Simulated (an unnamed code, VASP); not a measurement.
# Two plane-wave programs on Al2BAs2

File INCAR:

```
SYSTEM = Al2BAs2
  PREC = Accurate
  ENCUT = 600
  EDIFF = 1E-6
  ISMEAR = 0
  SIGMA = 0.1
  LREAL = .FALSE.
  LASPH = .TRUE.
  NELM = 60
  ALGO = Normal
  ISIF = 3
  LWAVE = .FALSE.
  LCHARG = .FALSE.
  GGA = PE
  IBRION = 2
  NSW = 100
  EDIFFG = -0.01
```

KPOINTS

```
Automatic mesh
0
G
  14 14 4
  0 0 0
```

Contents of POSCAR:

```
Al2BAs2
1.0
    2.7145132415      0.0000000000      0.0000000000
    0.0000000000      2.7145132415      0.0000000000
    0.0000000000      0.0000000000     12.4522234442
Al B As
2 1 2
Direct
    0.0000000000      0.0000000000      0.3313785823
    0.0000000000      0.0000000000      0.6686214177
    0.0000000000      0.0000000000      0.5000000000
    0.0000000000      0.0000000000      0.1198888357
    0.0000000000      0.0000000000      0.8801111643
```

Input for the unnamed code:

```yaml
crystal:
  lattice:
    - [2.7145132415, 0.0, 0.0]
    - [0.0, 2.7145132415, 0.0]
    - [0.0, 0.0, 12.4522234442]
  atoms:
    - { symbol: Al, position: [0.0, 0.0, 0.3313785823] }
    - { symbol: Al, position: [0.0, 0.0, 0.6686214177] }
    - { symbol: B, position: [0.0, 0.0, 0.5] }
    - { symbol: As, position: [0.0, 0.0, 0.1198888357] }
    - { symbol: As, position: [0.0, 0.0, 0.8801111643] }
basis:
  ecutwfc: 420
kpoints:
  mp_grid: { grid: [14, 14, 4] }
hamiltonian:
  xc: pbe
scf:
  occupations: { method: gaussian, width: 0.1 }
output:
  forces: true
  stress: true
  eigenvalues: true
  write_density: true
  write_potential: true
  elf: true
  volumetric_format: npy
relax:
  adjacent_minimum: "off"
  f_tol: 0.01
  max_steps: 80
  cell: { stress_tol: 0.05 }
```

Alike in both runs: task relaxation of cell and atoms; functional PBE; k mesh 14 × 14 × 4; occupations gaussian, width 0.1 eV; no spin polarisation.

```csv
,VASP,unnamed code
version,VASP 6.6.1,unnamed code
potentials or method,"VASP PAW PBE potentials, release 64 (Al, B, As)","scalar-relativistic, plane waves, PAW"
plane-wave cutoff (eV),600,420
valence electrons in the cell,19,39
```

```csv
,VASP,unnamed code,unnamed code less VASP
"gap on the k mesh at the Fermi level, each at its own relaxed structure (eV)",none,none,-
relaxed volume (Å³/atom),18.08,18.07,-0.003
relaxed length of the cell vector where the two differ most in proportion (Å),2.701,2.701,-0.0003
```

A gap of «none» marks a metal or a gap that the smearing closes. VASP's potentials hold 19 valence electrons a cell and the unnamed code's 39, so a difference there can come from the potentials and not from the codes.

How long it took:

|  | unnamed code | VASP |
| --- | --- | --- |
| wall time | 177 s | not given |
| run on | 1 thread | 1 core |
| processor | AMD EPYC 7571 | Intel Xeon Platinum 8488C (Sapphire Rapids) |
| launch command | `dft run input.yaml --threads 1 --pin off --max-ram 2560MiB --backend cpu --events-out ev --progress --plain --runs-dir out` | `mpirun -np 1 vasp_std > vasp.out` |

Each time is that of a single run on a shared host, so it is rough. The unnamed code's time covers its whole relaxation, of 6 steps. The unnamed code was a development build. These times show the scale of the cost.
